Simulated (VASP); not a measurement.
Write the native input for VASP 6.6.1 that does the following.

```yaml
Task: single point
Functional: PBE
Potentials_or_basis: VASP PAW PBE potentials, release 64 (Ba_sv, Al, O)
Cutoff: 600 eV
k_mesh: 6 × 6 × 2
Occupations: gaussian, width 0.1 eV
Spin: no spin polarisation
Dipole_correction: no
Further_INCAR_settings: ALGO = Normal; EDIFF = 1e-06; NBANDS = 22
```

The structure of Ba2AlO lies in POSCAR:

```
Ba2AlO
1.0
    3.4332333200      0.0000000000      0.0000000000
    0.0000000000      3.4332333200      0.0000000000
    0.0000000000      0.0000000000      7.5295059300
Ba Al O
2 1 1
Direct
    0.0000000000      0.0000000000      0.7604988200
    0.0000000000      0.0000000000      0.2395011800
    0.5000000000      0.5000000000      0.0000000000
    0.5000000000      0.5000000000      0.5000000000
```

One way to write it, as run:

INCAR

```
PREC = Accurate
ENCUT = 600
EDIFF = 1E-6
ISMEAR = 0
SIGMA = 0.1
LREAL = F
LASPH = T
NELM = 120
ALGO = Normal
ISIF = 2
LWAVE = F
LCHARG = F
GGA = PE
NBANDS = 22
GGA_COMPAT = F
```

KPOINTS

```
regular mesh
0
Gamma
  6 6 2
```

Potentials or basis: VASP PAW PBE potentials, release 64 (Ba_sv, Al, O).

Command:

```sh
$ cat potpaw_PBE.64/Ba_sv/POTCAR potpaw_PBE.64/Al/POTCAR potpaw_PBE.64/O/POTCAR > POTCAR
$ mpirun -np 1 vasp_std > vasp.out
```

It gave:

| Quantity | Value |
| --- | --- |
| Pressure | 14.5 GPa |
| Largest force | 4.394 eV/Å |

Caveat: the k points lie up to 0.42 Å⁻¹ apart; an odd number of electrons without spin polarisation forces a metal; a magnetic or distorted state may lie lower.

It took 45 s on 1 thread of Intel Xeon 6975P-C, on a shared host, peak memory 0.23 GiB.
